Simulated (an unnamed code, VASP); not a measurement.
**TiSe2 in VASP and in the unnamed code**

Contents of INCAR:

```
SYSTEM = TiSe2
  PREC = Accurate
  ENCUT = 500
  EDIFF = 1E-6
  ISMEAR = -1
  SIGMA = 0.05
  LREAL = .False.
  LASPH = .True.
  NELM = 120
  ALGO = Normal
  ISIF = 2
  LWAVE = .False.
  LCHARG = .True.
  GGA = CA
  LELF = .True.
  LVHAR = .True.
  NBANDS = 19
  GGA_COMPAT = .False.
```

File KPOINTS:

```
regular mesh
0
Gamma
  9 9 5
  0 0 0
```

POSCAR

```
TiSe2
1.0
    3.4638164804      0.0000000000      0.0000000000
   -1.7319082402      2.9997530661      0.0000000000
    0.0000000000      0.0000000000      5.8814349967
Se Ti
2 1
Direct
    0.6666666667      0.3333333333      0.7448000000
    0.3333333333      0.6666666667      0.2552000000
    0.0000000000      0.0000000000      0.0000000000
```

File input.yaml:

```yaml
crystal:
  lattice:
    - [3.4638164804, 0.0, 0.0]
    - [-1.7319082402, 2.9997530661, 0.0]
    - [0.0, 0.0, 5.8814349967]
  atoms:
    - { symbol: Se, position: [0.6666666667, 0.3333333333, 0.7448] }
    - { symbol: Se, position: [0.3333333333, 0.6666666667, 0.2552] }
    - { symbol: Ti, position: [0.0, 0.0, 0.0] }
hamiltonian:
  xc: lda
  pseudopotentials: { kind: paw }
kpoints:
  mp_grid: { grid: [9, 9, 5] }
scf:
  occupations: { method: fermi_dirac, width: 0.05 }
output:
  forces: true
  stress: true
  eigenvalues: true
```

Alike in both runs: task single point; functional LDA; k mesh 9 × 9 × 5; occupations fermi-dirac, width 0.05 eV; no spin polarisation.

```csv
,VASP,unnamed code
version,VASP 6.6.1,unnamed code
potentials or method,"VASP PAW LDA potentials, release 64 (Se, Ti_sv)",unnamed-code PAW
plane-wave cutoff (eV),500,420
valence electrons in the cell,24,44
```

```tsv
	VASP	unnamed code	unnamed code less VASP
gap on the k mesh at the Fermi level (eV)	none	none	-
pressure (GPa)	0.7	0.5	-0.25
traceless stress, the component that is largest in VASP (GPa)	0.87	0.86	-0.013
rms of the force components (eV/Å)	0.187	0.168	-0.0189
```

LDA's correlation is that of Perdew and Zunger in VASP and of Perdew and Wang (1992) in the unnamed code. Atom by atom the forces differ by 0.019 eV/Å (rms over components). A gap of «none» marks a metal or a gap that the smearing closes. VASP's potentials hold 24 valence electrons a cell and the unnamed code's 44, so a difference there can come from the potentials and not from the codes.

Time and hardware:

- unnamed code: 1.9 s of wall time on 2 threads of an Arm Neoverse V2, started by `dft run input.yaml --threads 2 --pin off --max-ram 5632MiB --backend cpu --events-out ev --progress --plain --runs-dir out`.

Each time is that of a single run on a shared host, so it is rough. A time includes anything else that the run computed. The unnamed code was a development build. These times show the scale of the cost.
